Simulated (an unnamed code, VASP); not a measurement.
**One calculation of Cs5O3, two programs**

```
CELL_PARAMETERS angstrom
5.64993 0.00000 0.00000
0.00000 5.64993 0.00000
0.00000 0.00000 5.64993
ATOMIC_POSITIONS crystal
Cs 0.50000 0.00000 0.00000
Cs 0.00000 0.50000 0.00000
Cs 0.00000 0.00000 0.50000
Cs 0.50000 0.50000 0.50000
Cs 0.00000 0.00000 0.00000
O 0.00000 0.50000 0.50000
O 0.50000 0.00000 0.50000
O 0.50000 0.50000 0.00000
```

Alike in both runs: task relaxation of cell and atoms; functional PBE; k mesh 4 × 4 × 4; occupations gaussian, width 0.1 eV; no spin polarisation.

|  | VASP | unnamed code |
| --- | --- | --- |
| version | VASP 6.6.1 | unnamed code |
| potentials or method | VASP PAW PBE potentials, release 64 (Cs_sv, O), cutoff 600 eV | scalar-relativistic, plane waves, PAW |
| valence electrons in the cell | 63 | 63 |

|  | VASP | unnamed code | unnamed code less VASP |
| --- | --- | --- | --- |
| gap on the k mesh at the Fermi level, each at its own relaxed structure (eV) | none | none | - |
| relaxed volume (Å³/atom) | 35.06 | 35.52 | +0.461 |
| relaxed length of the cell vector where the two differ most in proportion (Å) | 6.546 | 6.575 | +0.0286 |

A gap of «none» marks a metal or a gap that the smearing closes.

Neither program's run includes spin-orbit coupling. Noted on VASP's run: the volume moved by over 15 %.

Run times:

- unnamed code: 56 s of wall time on 1 thread of an Intel Xeon Platinum 8488C (Sapphire Rapids), started by `dft run input.yaml --threads 1 --pin off --max-ram 2560MiB --backend cpu --events-out ev --progress --plain --runs-dir out`.

Each run was timed once on a host shared with other jobs, which can slow it. The unnamed code's time covers its whole relaxation, of 9 steps. The unnamed code was a development build. These times show the scale of the cost.
